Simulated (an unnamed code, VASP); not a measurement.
**Two plane-wave programs on SiO2**

```
Si O
1.0
     5.14273   -5.99698    0.00000
     5.14273    5.99698    0.00000
     0.00000    0.00000   10.06612
Si O
10 20
Direct
  0.82108 0.39116 0.34897
  0.60884 0.17892 0.15103
  0.39116 0.82108 0.15103
  0.17892 0.60884 0.34897
  0.17892 0.60884 0.65103
  0.39116 0.82108 0.84897
  0.60884 0.17892 0.84897
  0.82108 0.39116 0.65103
  0.50000 0.50000 0.25000
  0.50000 0.50000 0.75000
  0.67043 0.50964 0.34067
  0.49036 0.32957 0.15933
  0.50964 0.67043 0.15933
  0.32957 0.49036 0.34067
  0.32957 0.49036 0.65933
  0.50964 0.67043 0.84067
  0.49036 0.32957 0.84067
  0.67043 0.50964 0.65933
  0.83780 0.32658 0.50000
  0.67342 0.16220 0.00000
  0.32658 0.83780 0.00000
  0.16220 0.67342 0.50000
  0.77057 0.22943 0.25000
  0.22943 0.77057 0.25000
  0.22943 0.77057 0.75000
  0.77057 0.22943 0.75000
  0.00000 0.50000 0.30209
  0.50000 0.00000 0.19791
  0.00000 0.50000 0.69791
  0.50000 0.00000 0.80209
```

Alike in both runs: task electric field gradients; functional r2SCAN; k mesh 3 × 3 × 3; occupations fermi-dirac, width 0.02 eV; no spin polarisation.

```csv
,VASP,unnamed code
version,VASP 6.6.1,unnamed code
potentials or method,"VASP PAW PBE potentials, release 64 (Si, O)","plane-wave PAW, scalar-relativistic"
plane-wave cutoff (eV),520,500
valence electrons in the cell,160,160
```

|  | VASP | unnamed code | unnamed code less VASP |
| --- | --- | --- | --- |
| gap on the k mesh at the Fermi level (eV) | 6.60 | 6.60 | -0.002 |
| pressure (GPa) | 0.2 | 0.0 | -0.17 |
| rms of the force components (eV/Å) | 0.010 | 0.022 | +0.0117 |
| size of Vzz on the site where it differs most (V/Å²) | 87.4 | 92.4 | +5.03 |

VASP's potentials were made for PBE, not for r2SCAN. Atom by atom the forces differ by 0.017 eV/Å (rms over components). The functional is the same, so the differences come from potentials, cutoffs and numerics.

Cost of the runs:

- unnamed code: 165 s of wall time on 1 thread (processor not recorded), started by `dft run input.yaml --threads 1 --pin off --max-ram 2560MiB --backend cpu --events-out ev --progress --plain --runs-dir out`.

Each run was timed once on a shared host, so it is rough. A run may also have computed things that aren't shown. The unnamed code was a development build. These times show the scale of the cost.
